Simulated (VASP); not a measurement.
# GaSb (F-43m) in VASP: single point with PBE

Aim: the single point of GaSb with PBE.

All numbers are computed with VASP 6.6.1; they aren't measurements. Logs are shortened: lines on timing, memory, paths and dates and some standing lists are left out, and cuts for length are marked.

**1. The cell of the first run**

It takes space group F-43m (No. 216, cubic). Conventional cell: a = 6.214 Å, b = 6.214 Å, c = 6.214 Å, α = 90.00°, β = 90.00°, γ = 90.00°. Within 3.5 Å of Ga (site symmetry -43m) lie 4 Sb at 2.69 Å. Within 3.5 Å of Sb (site symmetry -43m) lie 4 Ga at 2.69 Å.

**2. Single point, PBE**

Input file INCAR:

```
SYSTEM = GaSb
ALGO = Normal
EDIFF = 1E-6
ENCUT = 500
GGA = PE
GGA_COMPAT = .FALSE.
ISIF = 2
ISMEAR = 0
LASPH = .TRUE.
LCHARG = .TRUE.
LELF = .TRUE.
LREAL = .FALSE.
LVHAR = .TRUE.
LWAVE = .FALSE.
NBANDS = 16
NELM = 120
PREC = Accurate
SIGMA = 0.1
```

Input file KPOINTS:

```
k-points
0
G
  12 12 12
  0 0 0
```

Input file POSCAR:

```
GaSb
1.0
    0.0000000000      3.1072018816      3.1072018816
    3.1072018816      0.0000000000      3.1072018816
    3.1072018816      3.1072018816      0.0000000000
Ga Sb
1 1
Direct
    0.0000000000      0.0000000000      0.0000000000
    0.2500000000      0.2500000000      0.2500000000
```

Potentials or basis: VASP PAW PBE potentials, release 64 (Ga_d, Sb).

Command:

```bash
$ cat potpaw_PBE.64/Ga_d/POTCAR potpaw_PBE.64/Sb/POTCAR > POTCAR
$ mpirun -np 1 vasp_std > vasp.out
```

OUTCAR:

```text
SYSTEM = GaSb
   EDIFF = 1E-6
   ENCUT = 500
   GGA = PE
   ISIF = 2
   ISMEAR = 0
   LASPH = .TRUE.
   LREAL = .FALSE.
   NELM = 120
   PREC = Accurate

 ion  position               nearest neighbor table
   1  0.000  0.000  0.000-   2 2.69   2 2.69   2 2.69   2 2.69
   2  0.250  0.250  0.250-   1 2.69   1 2.69   1 2.69   1 2.69

  LATTYP: Found a face centered cubic cell.
 ALAT       =     6.2144037632

  Lattice vectors:

 A1 = (   0.0000000000,   3.1072018816,   3.1072018816)
 A2 = (   3.1072018816,   0.0000000000,   3.1072018816)
 A3 = (   3.1072018816,   3.1072018816,   0.0000000000)

Analysis of symmetry for initial positions (statically):
=====================================================================
 Subroutine PRICEL returns:
 Original cell was already a primitive cell.

 Routine SETGRP: Setting up the symmetry group for a
 face centered cubic supercell.

 Subroutine GETGRP returns: Found 24 space group operations
 (whereof 24 operations were pure point group operations)
 out of a pool of 48 trial point group operations.

The static configuration has the point symmetry T_d .

Analysis of symmetry for dynamics (positions and initial velocities):
=====================================================================
 Subroutine PRICEL returns:
 Original cell was already a primitive cell.

 Routine SETGRP: Setting up the symmetry group for a
 face centered cubic supercell.

 Subroutine GETGRP returns: Found 24 space group operations
 (whereof 24 operations were pure point group operations)
 out of a pool of 48 trial point group operations.

The dynamic configuration has the point symmetry T_d .

 Subroutine INISYM returns: Found 24 space group operations
 (whereof 24 operations are pure point group operations),
 and found     1 'primitive' translations

----------------------------------------------------------------------------------------

                                     Primitive cell

  volume of cell :      59.9982

  direct lattice vectors                    reciprocal lattice vectors
     0.000000000  3.107201882  3.107201882    -0.160916483  0.160916483  0.160916483
     3.107201882  0.000000000  3.107201882     0.160916483 -0.160916483  0.160916483
     3.107201882  3.107201882  0.000000000     0.160916483  0.160916483 -0.160916483

  length of vectors
     4.394247042  4.394247042  4.394247042     0.278715525  0.278715525  0.278715525

  position of ions in fractional coordinates (direct lattice)
     0.000000000  0.000000000  0.000000000
     0.250000000  0.250000000  0.250000000

  ion indices of the primitive-cell ions
   primitive index   ion index
                 1           1
                 2           2

----------------------------------------------------------------------------------------

 KPOINTS: k-points

Automatic generation of k-mesh.
 Grid dimensions read from file:
 generate k-points for:   12   12   12

 Generating k-lattice:

  Cartesian coordinates                     Fractional coordinates (reciprocal lattice)
    -0.013409707  0.013409707  0.013409707     0.083333333  0.000000000  0.000000000
     0.013409707 -0.013409707  0.013409707     0.000000000  0.083333333  0.000000000
     0.013409707  0.013409707 -0.013409707     0.000000000  0.000000000  0.083333333

  Length of vectors
     0.023226294  0.023226294  0.023226294

  Shift w.r.t. Gamma in fractional coordinates (k-lattice)
     0.000000000  0.000000000  0.000000000

 Subroutine IBZKPT returns following result:
 ===========================================

 Found     72 irreducible k-points:

 Following reciprocal coordinates:
            Coordinates               Weight
  0.000000  0.000000  0.000000      1.000000
  0.083333  0.000000  0.000000      8.000000
  0.166667  0.000000  0.000000      8.000000
  0.250000  0.000000  0.000000      8.000000
  0.333333  0.000000  0.000000      8.000000
  0.416667  0.000000  0.000000      8.000000
[... 16 lines left out ...]
  0.500000  0.166667  0.000000     24.000000
 -0.416667  0.166667  0.000000     24.000000
 [... further k-points ...]
   k-points           NKPTS =     72   k-points in BZ     NKDIM =     72   number of bands    NBANDS=     16
   number of dos      NEDOS =    301   number of ions     NIONS =      2
   total plane-waves  NPLWV =  32768
   dimension x,y,z NGX =    32 NGY =   32 NGZ =   32
   dimension x,y,z NGXF=    64 NGYF=   64 NGZF=   64
   ions per type =               1   1
   NGX,Y,Z   is equivalent  to a cutoff of  12.11, 12.11, 12.11 a.u.
   NGXF,Y,Z  is equivalent  to a cutoff of  24.21, 24.21, 24.21 a.u.
 SYSTEM =  GaSb
   PREC   = accura    normal or accurate (medium, high low for compatibility)
   ISTART =      0    job   : 0-new  1-cont  2-samecut
   ICHARG =      2    charge: 1-file 2-atom 10-const
   ISPIN  =      1    spin polarized calculation?
   LNONCOLLINEAR =      F non collinear calculations
   LSORBIT =      F    spin-orbit coupling
   LASPH  =      T    aspherical Exc in radial PAW
   ENCUT  =  500.0 eV  36.75 Ry    6.06 a.u.   8.01  8.01  8.01*2*pi/ulx,y,z
   NELM   =    120;   NELMIN=  2; NELMDL= -5     # of ELM steps
   EDIFF  = 0.1E-05   stopping-criterion for ELM
   LREAL  =      F    real-space projection
   EDIFFG = 0.1E-04   stopping-criterion for IOM
   NSW    =      0    number of steps for IOM
   IBRION =     -1    ionic relax: 0-MD 1-quasi-New 2-CG
   NFREE  =      0    steps in history (QN), initial steepest desc. (CG)
   ISIF   =      2    stress and relaxation
   ISYM   =      2    0-nonsym 1-usesym 2-fastsym
   POTIM  = 0.5000    time-step for ionic-motion
   TEBEG  =    0.0;   TEEND  =   0.0 temperature during run
   PSTRESS=    0.0 pullay stress
   NELECT =      18.0000    total number of electrons
   NUPDOWN=      -1.0000    fix difference up-down
   EMIN   =  10.00;   EMAX   =-10.00  energy-range for DOS
   EFERMI =   0.00;   METHOD = LEGACY
   ISMEAR =     0;   SIGMA  =   0.10  broadening in eV -4-tet -1-fermi 0-gaus
   EFERMI_NEDOS =   21; number of points for ismear=-14 and -15
   IALGO  =     38    algorithm
   IMIX   =      4    mixing-type and parameters
     AMIX     =   0.40;   BMIX     =  1.00
     AMIX_MAG =   1.60;   BMIX_MAG =  1.00
  volume/ion in A,a.u.               =      30.00       202.44
  Fermi-wavevector in a.u.,A,eV,Ry     =   1.095939  2.071024 16.341703  1.201081
  Thomas-Fermi vector in A             =   2.232271
   LORBIT       =      0    0 simple, 1 ext, 2 COOP (PROOUT), +10 PAW based schemes
   GGA     = PE    functional components
   LHFCALC =     F    Hartree Fock is set to
   AEXX    =    0.0000 exact exchange contribution
   IVDW    =     0    specifies the selected vdW correction
   LEPSILON=     F    determine dielectric tensor
   LRPA    =     F    only Hartree local field effects (RPA)
 non-spin polarized calculation
 Gauss-broadening in eV      SIGMA  =   0.10
  energy-cutoff  :      500.00
  volume of cell :       60.00
 maximum number of plane-waves:      1546
   NGX = 17   NGY = 17   NGZ = 17

 number of electron      18.0000015 magnetization

 Free energy of the ion-electron system (eV)
  ---------------------------------------------------
  ext. energy  EPLUGINS =         0.00000000
  ---------------------------------------------------
  free energy    TOTEN  =        -7.37301733 eV

  energy without entropy =       -7.37288045  energy(sigma->0) =       -7.37294889

 E-fermi :   4.4510     XC(G=0):  -8.8862

 val. band max:        4.4015266963   @ k =   0.0000   0.0000   0.0000
 cond. band min:       4.7116636384   @ k =   0.5000   0.0000   0.0000
 fundamental gap:      0.3101369420
 Fermi energy:         4.4510438336

 k-point     1 :       0.0000    0.0000    0.0000
  band No.  band energies     occupation
      1     -10.5457      2.00000
      2     -10.5457      2.00000
      3     -10.5457      2.00000
      4     -10.5028      2.00000
      5     -10.5028      2.00000
      6      -6.7584      2.00000
[... 8 lines left out ...]
     15      12.9047      0.00000
     16      12.9047      0.00000

 k-point     2 :       0.0833    0.0000    0.0000
  band No.  band energies     occupation
      1     -10.5473      2.00000
      2     -10.5450      2.00000
      3     -10.5450      2.00000
      4     -10.5029      2.00000
      5     -10.5029      2.00000
      6      -6.6910      2.00000
[... 8 lines left out ...]
     15      12.4290      0.00000
     16      12.4290      0.00000

 k-point     3 :       0.1667    0.0000    0.0000
  band No.  band energies     occupation
      1     -10.5515      2.00000
      2     -10.5432      2.00000
      3     -10.5432      2.00000
      4     -10.5031      2.00000
      5     -10.5031      2.00000
      6      -6.4931      2.00000
[... 8 lines left out ...]
     15      11.9754      0.00000
     16      11.9754      0.00000

 k-point     4 :       0.2500    0.0000    0.0000
  band No.  band energies     occupation
      1     -10.5572      2.00000
      2     -10.5408      2.00000
      3     -10.5408      2.00000
      4     -10.5031      2.00000
      5     -10.5031      2.00000
      6      -6.1803      2.00000
[... 8 lines left out ...]
     15      11.9471      0.00000
     16      11.9471      0.00000
[... 324 lines left out ...]
 k-point    22 :       0.4167    0.1667    0.0000
  band No.  band energies     occupation
      1     -10.5690      2.00000
      2     -10.5354      2.00000
      3     -10.5342      2.00000
      4     -10.5058      2.00000
      5     -10.5015      2.00000
      6      -5.4406      2.00000
[... 8 lines left out ...]
     15      13.3394      0.00000
     16      14.1310      0.00000

 k-point    23 :       0.5000    0.1667    0.0000
  band No.  band energies     occupation
      1     -10.5710      2.00000
      2     -10.5348      2.00000
      3     -10.5335      2.00000
      4     -10.5050      2.00000
      5     -10.5019      2.00000
      6      -5.1235      2.00000
[... 8 lines left out ...]
     15      13.9578      0.00000
     16      14.1827      0.00000

 k-point    24 :      -0.4167    0.1667    0.0000
  band No.  band energies     occupation
      1     -10.5709      2.00000
      2     -10.5348      2.00000
      3     -10.5340      2.00000
      4     -10.5040      2.00000
      5     -10.5028      2.00000
      6      -5.0721      2.00000
[... 8 lines left out ...]
     15      12.9848      0.00000
     16      13.4293      0.00000

 [... further k-points ...]

------------------------ aborting loop because EDIFF is reached ----------------------------------------

  FORCE on cell =-STRESS in cart. coord.  units (eV):
  Direction    XX          YY          ZZ          XY          YZ          ZX
  --------------------------------------------------------------------------------------
  -------------------------------------------------------------------------------------
  Total        0.0204245      0.0204245      0.0204245      0.0000000      0.0000000     -0.0000000
  in kB        0.5454097      0.5454097      0.5454097      0.0000000      0.0000000     -0.0000000
  external PRESSURE =       0.5454097 kB  Pullay stress =       0.0000000 kB

 VOLUME and BASIS-vectors are now :
 -----------------------------------------------------------------------------
  energy-cutoff  :      500.00
  volume of cell :       60.00
      direct lattice vectors                 reciprocal lattice vectors
     0.000000000  3.107201882  3.107201882    -0.160916483  0.160916483  0.160916483
     3.107201882  0.000000000  3.107201882     0.160916483 -0.160916483  0.160916483
     3.107201882  3.107201882  0.000000000     0.160916483  0.160916483 -0.160916483

 POSITION                                       TOTAL-FORCE (eV/Angst)
 -----------------------------------------------------------------------------------
      0.00000      0.00000      0.00000        -0.000000     -0.000000      0.000000
      1.55360      1.55360      1.55360         0.000000      0.000000     -0.000000
 -----------------------------------------------------------------------------------
    total drift:                                0.000001      0.000001      0.000001

  FREE ENERGIE OF THE ION-ELECTRON SYSTEM (eV)
  ---------------------------------------------------
  free  energy   TOTEN  =        -7.3730173270 eV

  energy  without entropy=       -7.3728804510  energy(sigma->0) =       -7.37294889
```

Wall time 41 s (1 thread of Intel Xeon 8481C, shared host); peak memory 0.22 GiB.

What came out:

| Property | Result |
| --- | --- |
| Free energy | -7.3730 eV |
| Pressure | 0.1 GPa |
| Band gap on the k mesh | zero (filled and empty bands touch) |

Caveat: semilocal functionals underestimate gaps, and a narrow one can read as zero; spin-orbit coupling is left out, which moves the levels of the heavy elements.

The gap in the log of VASP goes by the Fermi energy; the results here count the filled bands.